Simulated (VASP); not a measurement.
# Ga4AsP3 (P-43m) in VASP: a series of runs

Ga4AsP3 is run at these levels: PBE; tasks: single point, relaxation of cell and atoms.

Program: VASP 6.6.1. These are calculated values, not measurements. Logs are shortened: lines on timing, memory, paths and dates and some standing lists are left out, and cuts for length are marked.

## (1) The cell of the first run

Symmetry: P-43m, No. 215, cubic system. The conventional cell has a = 5.408 Å, b = 5.408 Å, c = 5.408 Å, α = 90.00°, β = 90.00°, γ = 90.00°. Ga (site symmetry 3m) has 3 P at 2.34 Å and 1 As at 2.34 Å within 3.1 Å. P (site symmetry -42m) has 4 Ga at 2.34 Å within 3.1 Å. Within 3.1 Å of As (site symmetry -43m) lie 4 Ga at 2.34 Å.

## (2) Single point, PBE

INCAR

```
SYSTEM = Ga4AsP3
PREC     = Accurate       ! precision mode
ENCUT    = 520            ! plane-wave cutoff, eV
EDIFF    = 1E-6           ! SCF threshold, eV
ISMEAR   = 0              ! smearing method
SIGMA    = 0.1            ! smearing width, eV
LREAL    = .False.        ! projectors in reciprocal space
LASPH    = .True.         ! aspherical terms in the spheres
NELM     = 60             ! most SCF steps
ALGO     = Normal         ! electronic algorithm
ISIF     = 2              ! what is computed and relaxed
LWAVE    = .False.        ! write WAVECAR
LCHARG   = .True.         ! write CHGCAR
GGA      = PE             ! functional
LELF     = .True.         ! ELF
LVHAR    = .True.       
NBANDS   = 46             ! bands
```

KPOINTS

```
regular mesh
0
Gamma
  4 4 4
  0 0 0
```

POSCAR

```
Ga4AsP3
1.0
    5.4080245900      0.0000000000      0.0000000000
    0.0000000000      5.4080245900      0.0000000000
    0.0000000000      0.0000000000      5.4080245900
Ga P As
4 3 1
Direct
    0.7500000000      0.7500000000      0.7500000000
    0.7500000000      0.2500000000      0.2500000000
    0.2500000000      0.7500000000      0.2500000000
    0.2500000000      0.2500000000      0.7500000000
    0.5000000000      0.5000000000      0.0000000000
    0.5000000000      0.0000000000      0.5000000000
    0.0000000000      0.5000000000      0.5000000000
    0.0000000000      0.0000000000      0.0000000000
```

Potentials or basis: VASP PAW PBE potentials, release 64 (Ga_d, P, As).

The run is started by

```sh
$ cat potpaw_PBE.64/Ga_d/POTCAR potpaw_PBE.64/P/POTCAR potpaw_PBE.64/As/POTCAR > POTCAR
$ mpirun -np 1 vasp_std > vasp.out
```

OUTCAR:

```text
SYSTEM = Ga4AsP3
   PREC = Accurate
   ENCUT = 520
   EDIFF = 1E-6
   ISMEAR = 0
   LREAL = .False.
   LASPH = .True.
   NELM = 60
   ISIF = 2
   GGA = PE

 ion  position               nearest neighbor table
   1  0.750  0.750  0.750-   5 2.34   6 2.34   7 2.34   8 2.34
   2  0.750  0.250  0.250-   5 2.34   6 2.34   7 2.34   8 2.34
   3  0.250  0.750  0.250-   5 2.34   6 2.34   7 2.34   8 2.34
   4  0.250  0.250  0.750-   5 2.34   6 2.34   7 2.34   8 2.34
   5  0.500  0.500  0.000-   1 2.34   2 2.34   3 2.34   4 2.34
   6  0.500  0.000  0.500-   1 2.34   2 2.34   3 2.34   4 2.34
   7  0.000  0.500  0.500-   1 2.34   2 2.34   3 2.34   4 2.34
   8  0.000  0.000  0.000-   1 2.34   2 2.34   3 2.34   4 2.34

  LATTYP: Found a simple cubic cell.
 ALAT       =     5.4080245900

  Lattice vectors:

 A1 = (   5.4080245900,   0.0000000000,   0.0000000000)
 A2 = (   0.0000000000,   5.4080245900,   0.0000000000)
 A3 = (   0.0000000000,   0.0000000000,   5.4080245900)

Analysis of symmetry for initial positions (statically):
=====================================================================
 Subroutine PRICEL returns:
 Original cell was already a primitive cell.

 Routine SETGRP: Setting up the symmetry group for a
 simple cubic supercell.

 Subroutine GETGRP returns: Found 24 space group operations
 (whereof 24 operations were pure point group operations)
 out of a pool of 48 trial point group operations.

The static configuration has the point symmetry T_d .

Analysis of symmetry for dynamics (positions and initial velocities):
=====================================================================
 Subroutine PRICEL returns:
 Original cell was already a primitive cell.

 Routine SETGRP: Setting up the symmetry group for a
 simple cubic supercell.

 Subroutine GETGRP returns: Found 24 space group operations
 (whereof 24 operations were pure point group operations)
 out of a pool of 48 trial point group operations.

The dynamic configuration has the point symmetry T_d .

 Subroutine INISYM returns: Found 24 space group operations
 (whereof 24 operations are pure point group operations),
 and found     1 'primitive' translations

----------------------------------------------------------------------------------------

                                     Primitive cell

  volume of cell :     158.1670

  direct lattice vectors                    reciprocal lattice vectors
     5.408024590  0.000000000  0.000000000     0.184910402  0.000000000  0.000000000
     0.000000000  5.408024590  0.000000000     0.000000000  0.184910402  0.000000000
     0.000000000  0.000000000  5.408024590     0.000000000  0.000000000  0.184910402

  length of vectors
     5.408024590  5.408024590  5.408024590     0.184910402  0.184910402  0.184910402

  position of ions in fractional coordinates (direct lattice)
     0.750000000  0.750000000  0.750000000
     0.750000000  0.250000000  0.250000000
     0.250000000  0.750000000  0.250000000
     0.250000000  0.250000000  0.750000000
     0.500000000  0.500000000  0.000000000
     0.500000000  0.000000000  0.500000000
     0.000000000  0.500000000  0.500000000
     0.000000000  0.000000000  0.000000000

  ion indices of the primitive-cell ions
   primitive index   ion index
                 1           1
                 2           2
                 3           3
                 4           4
                 5           5
                 6           6
                 7           7
                 8           8

----------------------------------------------------------------------------------------

 KPOINTS: regular mesh

Automatic generation of k-mesh.
 Grid dimensions read from file:
 generate k-points for:    4    4    4

 Generating k-lattice:

  Cartesian coordinates                     Fractional coordinates (reciprocal lattice)
     0.046227600  0.000000000  0.000000000     0.250000000  0.000000000  0.000000000
     0.000000000  0.046227600  0.000000000     0.000000000  0.250000000  0.000000000
     0.000000000  0.000000000  0.046227600     0.000000000  0.000000000  0.250000000

  Length of vectors
     0.046227600  0.046227600  0.046227600

  Shift w.r.t. Gamma in fractional coordinates (k-lattice)
     0.000000000  0.000000000  0.000000000

 Subroutine IBZKPT returns following result:
 ===========================================

 Found     10 irreducible k-points:

 Following reciprocal coordinates:
            Coordinates               Weight
  0.000000  0.000000  0.000000      1.000000
  0.250000  0.000000  0.000000      6.000000
  0.500000  0.000000  0.000000      3.000000
  0.250000  0.250000  0.000000     12.000000
  0.500000  0.250000  0.000000     12.000000
  0.500000  0.500000  0.000000      3.000000
  0.250000  0.250000  0.250000      8.000000
  0.500000  0.250000  0.250000     12.000000
  0.500000  0.500000  0.250000      6.000000
  0.500000  0.500000  0.500000      1.000000
   k-points           NKPTS =     10   k-points in BZ     NKDIM =     10   number of bands    NBANDS=     46
   number of dos      NEDOS =    301   number of ions     NIONS =      8
   total plane-waves  NPLWV =  64000
   dimension x,y,z NGX =    40 NGY =   40 NGZ =   40
   dimension x,y,z NGXF=    80 NGYF=   80 NGZF=   80
   ions per type =               4   3   1
   NGX,Y,Z   is equivalent  to a cutoff of  12.30, 12.30, 12.30 a.u.
   NGXF,Y,Z  is equivalent  to a cutoff of  24.59, 24.59, 24.59 a.u.
 SYSTEM =  Ga4AsP3
   PREC   = accura    normal or accurate (medium, high low for compatibility)
   ISTART =      0    job   : 0-new  1-cont  2-samecut
   ICHARG =      2    charge: 1-file 2-atom 10-const
   ISPIN  =      1    spin polarized calculation?
   LNONCOLLINEAR =      F non collinear calculations
   LSORBIT =      F    spin-orbit coupling
   LASPH  =      T    aspherical Exc in radial PAW
   ENCUT  =  520.0 eV  38.22 Ry    6.18 a.u.  10.06 10.06 10.06*2*pi/ulx,y,z
   NELM   =     60;   NELMIN=  2; NELMDL= -5     # of ELM steps
   EDIFF  = 0.1E-05   stopping-criterion for ELM
   LREAL  =      F    real-space projection
   EDIFFG = 0.1E-04   stopping-criterion for IOM
   NSW    =      0    number of steps for IOM
   IBRION =     -1    ionic relax: 0-MD 1-quasi-New 2-CG
   NFREE  =      0    steps in history (QN), initial steepest desc. (CG)
   ISIF   =      2    stress and relaxation
   ISYM   =      2    0-nonsym 1-usesym 2-fastsym
   POTIM  = 0.5000    time-step for ionic-motion
   TEBEG  =    0.0;   TEEND  =   0.0 temperature during run
   PSTRESS=    0.0 pullay stress
   NELECT =      72.0000    total number of electrons
   NUPDOWN=      -1.0000    fix difference up-down
   EMIN   =  10.00;   EMAX   =-10.00  energy-range for DOS
   EFERMI =   0.00;   METHOD = LEGACY
   ISMEAR =     0;   SIGMA  =   0.10  broadening in eV -4-tet -1-fermi 0-gaus
   EFERMI_NEDOS =   21; number of points for ismear=-14 and -15
   IALGO  =     38    algorithm
   IMIX   =      4    mixing-type and parameters
     AMIX     =   0.40;   BMIX     =  1.00
     AMIX_MAG =   1.60;   BMIX_MAG =  1.00
  volume/ion in A,a.u.               =      19.77       133.42
  Fermi-wavevector in a.u.,A,eV,Ry     =   1.259352  2.379829 21.578384  1.585967
  Thomas-Fermi vector in A             =   2.392916
   LORBIT       =      0    0 simple, 1 ext, 2 COOP (PROOUT), +10 PAW based schemes
   GGA     = PE    functional components
   LHFCALC =     F    Hartree Fock is set to
   AEXX    =    0.0000 exact exchange contribution
   IVDW    =     0    specifies the selected vdW correction
   LEPSILON=     F    determine dielectric tensor
   LRPA    =     F    only Hartree local field effects (RPA)
 non-spin polarized calculation
 Gauss-broadening in eV      SIGMA  =   0.10
  energy-cutoff  :      520.00
  volume of cell :      158.17
 maximum number of plane-waves:      4337
   NGX = 21   NGY = 21   NGZ = 21

 number of electron      72.0000089 magnetization

 Free energy of the ion-electron system (eV)
  ---------------------------------------------------
  ext. energy  EPLUGINS =         0.00000000
  ---------------------------------------------------
  free energy    TOTEN  =       -35.20610183 eV

  energy without entropy =      -35.20610183  energy(sigma->0) =      -35.20610183

 E-fermi :   5.4612     XC(G=0): -10.0057

 val. band max:        4.9894792427   @ k =   0.0000   0.0000   0.0000
 cond. band min:       6.4886476409   @ k =   0.0000   0.0000   0.0000
 fundamental gap:      1.4991683981
 Fermi energy:         5.4612395005

 k-point     1 :       0.0000    0.0000    0.0000
  band No.  band energies     occupation
      1      -9.9172      2.00000
      2      -9.8495      2.00000
      3      -9.8495      2.00000
      4      -9.7333      2.00000
      5      -9.7333      2.00000
      6      -9.7333      2.00000
[... 38 lines left out ...]
     45       8.8368      0.00000
     46       8.8368      0.00000

 k-point     2 :       0.2500    0.0000    0.0000
  band No.  band energies     occupation
      1      -9.9069      2.00000
      2      -9.8401      2.00000
      3      -9.8371      2.00000
      4      -9.7593      2.00000
      5      -9.7235      2.00000
      6      -9.7235      2.00000
[... 38 lines left out ...]
     45       9.8548      0.00000
     46       9.8548      0.00000

 k-point     3 :       0.5000    0.0000    0.0000
  band No.  band energies     occupation
      1      -9.8942      2.00000
      2      -9.8291      2.00000
      3      -9.8056      2.00000
      4      -9.8040      2.00000
      5      -9.7048      2.00000
      6      -9.7048      2.00000
[... 332 lines left out ...]
     45      10.0419      0.00000
     46      10.2047      0.00000

 k-point    10 :       0.5000    0.5000    0.5000
  band No.  band energies     occupation
      1      -9.8931      2.00000
      2      -9.8140      2.00000
      3      -9.8140      2.00000
      4      -9.8140      2.00000
      5      -9.7158      2.00000
      6      -9.7158      2.00000
[... 38 lines left out ...]
     45       9.7322      0.00000
     46       9.7606      0.00000

------------------------ aborting loop because EDIFF is reached ----------------------------------------

  FORCE on cell =-STRESS in cart. coord.  units (eV):
  Direction    XX          YY          ZZ          XY          YZ          ZX
  --------------------------------------------------------------------------------------
  -------------------------------------------------------------------------------------
  Total        7.6102054      7.6102054      7.6102054      0.0000000     -0.0000000      0.0000000
  in kB       77.0887475     77.0887475     77.0887475      0.0000000     -0.0000000      0.0000000
  external PRESSURE =      77.0887475 kB  Pullay stress =       0.0000000 kB

 VOLUME and BASIS-vectors are now :
 -----------------------------------------------------------------------------
  energy-cutoff  :      520.00
  volume of cell :      158.17
      direct lattice vectors                 reciprocal lattice vectors
     5.408024590  0.000000000  0.000000000     0.184910402  0.000000000  0.000000000
     0.000000000  5.408024590  0.000000000     0.000000000  0.184910402  0.000000000
     0.000000000  0.000000000  5.408024590     0.000000000  0.000000000  0.184910402

 POSITION                                       TOTAL-FORCE (eV/Angst)
 -----------------------------------------------------------------------------------
      4.05602      4.05602      4.05602        -0.467975     -0.467975     -0.467975
      4.05602      1.35201      1.35201        -0.467975      0.467975      0.467975
      1.35201      4.05602      1.35201         0.467975     -0.467975      0.467975
      1.35201      1.35201      4.05602         0.467975      0.467975     -0.467975
      2.70401      2.70401      0.00000        -0.000000     -0.000000      0.000000
      2.70401      0.00000      2.70401        -0.000000     -0.000000     -0.000000
      0.00000      2.70401      2.70401        -0.000000     -0.000000     -0.000000
      0.00000      0.00000      0.00000        -0.000000     -0.000000      0.000000
 -----------------------------------------------------------------------------------
    total drift:                               -0.000000      0.000000      0.000000

  FREE ENERGIE OF THE ION-ELECTRON SYSTEM (eV)
  ---------------------------------------------------
  free  energy   TOTEN  =       -35.2061018267 eV

  energy  without entropy=      -35.2061018267  energy(sigma->0) =      -35.20610183
```

It took 98 s on 1 thread of Oxide Virtual Turin-like, shared host; peak memory 0.23 GiB.

What came out:

| Item | Value |
| --- | --- |
| Free energy | -35.2061 eV |
| Pressure | 7.7 GPa |
| Band gap on the k mesh | 1.50 eV |

Levels at points of the mesh, in eV from the valence-band top:
```
           k point  band 32  band 33  band 34  band 35  band 36  band 37  band 38  band 39  band 40  band 41
(0.00, 0.00, 0.00)    -2.85    -2.85     0.00     0.00     0.00     1.50     1.50     1.50     1.73     1.73
(0.50, 0.00, 0.00)    -3.65    -1.84    -1.84    -1.78    -1.78     2.05     2.12     3.69     3.74     4.66
(0.50, 0.50, 0.00)    -3.60    -1.34    -1.33    -1.25    -1.25     3.10     3.10     3.13     3.30     5.68
(0.50, 0.50, 0.50)    -1.24    -1.24    -1.11    -1.11    -1.11     1.63     1.67     1.67     1.67     4.59
```

Caveat: the cell stands under pressure.

## (3) Single point, PBE

This run uses another cell than the first one, of 21.49 Å³/atom.

INCAR

```
SYSTEM = Ga4AsP3
PREC = Accurate
ENCUT = 520
EDIFF = 1E-6
ISMEAR = 0
SIGMA = 0.1
LREAL = .False.
LASPH = .True.
NELM = 60
ALGO = Normal
ISIF = 2
LWAVE = .False.
LCHARG = .True.
GGA = PE
LELF = .True.
LVHAR = .True.
NBANDS = 46
```

KPOINTS is that of step 2.

POSCAR

```
Ga4AsP3
1.0
    5.5601658963      0.0000000000      0.0000000000
    0.0000000000      5.5601658963      0.0000000000
    0.0000000000      0.0000000000      5.5601658963
Ga P As
4 3 1
Direct
    0.7458630836      0.7458630836      0.7458630836
    0.7458630836      0.2541369164      0.2541369164
    0.2541369164      0.7458630836      0.2541369164
    0.2541369164      0.2541369164      0.7458630836
    0.5000000000      0.5000000000      0.0000000000
    0.5000000000      0.0000000000      0.5000000000
    0.0000000000      0.5000000000      0.5000000000
    0.0000000000      0.0000000000      0.0000000000
```

Potentials or basis: VASP PAW PBE potentials, release 64 (Ga_d, P, As).

The run is started by

```sh
$ cat potpaw_PBE.64/Ga_d/POTCAR potpaw_PBE.64/P/POTCAR potpaw_PBE.64/As/POTCAR > POTCAR
$ mpirun -np 1 vasp_std > vasp.out
```

OUTCAR:

```text
SYSTEM = Ga4AsP3
   PREC = Accurate
   ENCUT = 520
   EDIFF = 1E-6
   ISMEAR = 0
   LREAL = .False.
   LASPH = .True.
   NELM = 60
   ISIF = 2
   GGA = PE

 ion  position               nearest neighbor table
   1  0.746  0.746  0.746-   5 2.39   6 2.39   7 2.39   8 2.45
   2  0.746  0.254  0.254-   5 2.39   6 2.39   7 2.39   8 2.45
   3  0.254  0.746  0.254-   5 2.39   6 2.39   7 2.39   8 2.45
   4  0.254  0.254  0.746-   5 2.39   6 2.39   7 2.39   8 2.45
   5  0.500  0.500  0.000-   1 2.39   2 2.39   3 2.39   4 2.39
   6  0.500  0.000  0.500-   1 2.39   2 2.39   3 2.39   4 2.39
   7  0.000  0.500  0.500-   1 2.39   2 2.39   3 2.39   4 2.39
   8  0.000  0.000  0.000-   1 2.45   2 2.45   3 2.45   4 2.45

  LATTYP: Found a simple cubic cell.
[... 684 lines left out ...]
  in kB        1.9339167      1.9339167      1.9339167     -0.0000000      0.0000000     -0.0000000
  external PRESSURE =       1.9339167 kB  Pullay stress =       0.0000000 kB

 VOLUME and BASIS-vectors are now :
 -----------------------------------------------------------------------------
  energy-cutoff  :      520.00
  volume of cell :      171.90
      direct lattice vectors                 reciprocal lattice vectors
     5.560165896  0.000000000  0.000000000     0.179850749  0.000000000  0.000000000
     0.000000000  5.560165896  0.000000000     0.000000000  0.179850749  0.000000000
     0.000000000  0.000000000  5.560165896     0.000000000  0.000000000  0.179850749

 POSITION                                       TOTAL-FORCE (eV/Angst)
 -----------------------------------------------------------------------------------
      4.14712      4.14712      4.14712        -0.031864     -0.031864     -0.031864
      4.14712      1.41304      1.41304        -0.031864      0.031864      0.031864
      1.41304      4.14712      1.41304         0.031864     -0.031864      0.031864
      1.41304      1.41304      4.14712         0.031864      0.031864     -0.031864
      2.78008      2.78008      0.00000         0.000000      0.000000     -0.000000
      2.78008      0.00000      2.78008         0.000000      0.000000      0.000000
      0.00000      2.78008      2.78008         0.000000      0.000000      0.000000
      0.00000      0.00000      0.00000         0.000000      0.000000     -0.000000
 -----------------------------------------------------------------------------------
    total drift:                               -0.000000     -0.000000     -0.000000

  FREE ENERGIE OF THE ION-ELECTRON SYSTEM (eV)
  ---------------------------------------------------
  free  energy   TOTEN  =       -35.5862953985 eV

  energy  without entropy=      -35.5862953985  energy(sigma->0) =      -35.58629540
```

OSZICAR:

```text
N       E                     dE             d eps       ncg     rms          rms(c)
DAV:   1     0.625602482200E+03    0.62560E+03   -0.33204E+04  1002   0.228E+03
DAV:   2     0.647996440084E+02   -0.56080E+03   -0.54105E+03   968   0.603E+02
DAV:   3    -0.301662460540E+02   -0.94966E+02   -0.92187E+02  1052   0.171E+02
DAV:   4    -0.363576864594E+02   -0.61914E+01   -0.61351E+01  1152   0.428E+01
DAV:   5    -0.365162793042E+02   -0.15859E+00   -0.15833E+00  1202   0.679E+00    0.771E+00
DAV:   6    -0.356592234504E+02    0.85706E+00   -0.16812E+00  1316   0.132E+01    0.462E+00
DAV:   7    -0.355822811421E+02    0.76942E-01   -0.76855E-01  1056   0.333E+00    0.188E+00
DAV:   8    -0.355870888281E+02   -0.48077E-02   -0.14782E-01  1206   0.381E+00    0.251E-01
DAV:   9    -0.355854918249E+02    0.15970E-02   -0.24643E-02  1208   0.202E+00    0.961E-02
DAV:  10    -0.355859731568E+02   -0.48133E-03   -0.35370E-03  1112   0.413E-01    0.501E-02
DAV:  11    -0.355862666154E+02   -0.29346E-03   -0.64152E-04  1228   0.122E-01    0.382E-02
DAV:  12    -0.355862887669E+02   -0.22151E-04   -0.30465E-05  1104   0.403E-02    0.135E-02
DAV:  13    -0.355862949946E+02   -0.62277E-05   -0.34059E-05  1096   0.535E-02    0.389E-03
DAV:  14    -0.355862953985E+02   -0.40393E-06   -0.35430E-06   892   0.121E-02
   1 F= -.35586295E+02 E0= -.35586295E+02  d E =-.474943E-13
```

Run time: 2.3 min. Hardware: 1 thread of Oxide Virtual Turin-like, shared host; peak memory 0.25 GiB.

What came out:

```
Free energy            : -35.5863 eV
Pressure               : 0.2 GPa
Largest force          : 0.055 eV/Å
Band gap on the k mesh : 1.18 eV
```

Forces in eV/Å, atoms in the order of the input:
```
Ga  -0.032 -0.032 -0.032
Ga  -0.032  0.032  0.032
Ga   0.032 -0.032  0.032
Ga   0.032  0.032 -0.032
P    0.000  0.000  0.000
P    0.000  0.000  0.000
P    0.000  0.000  0.000
As   0.000  0.000  0.000
```

A k mesh can miss the band edges.

(Part 1 of 2 ends here.)
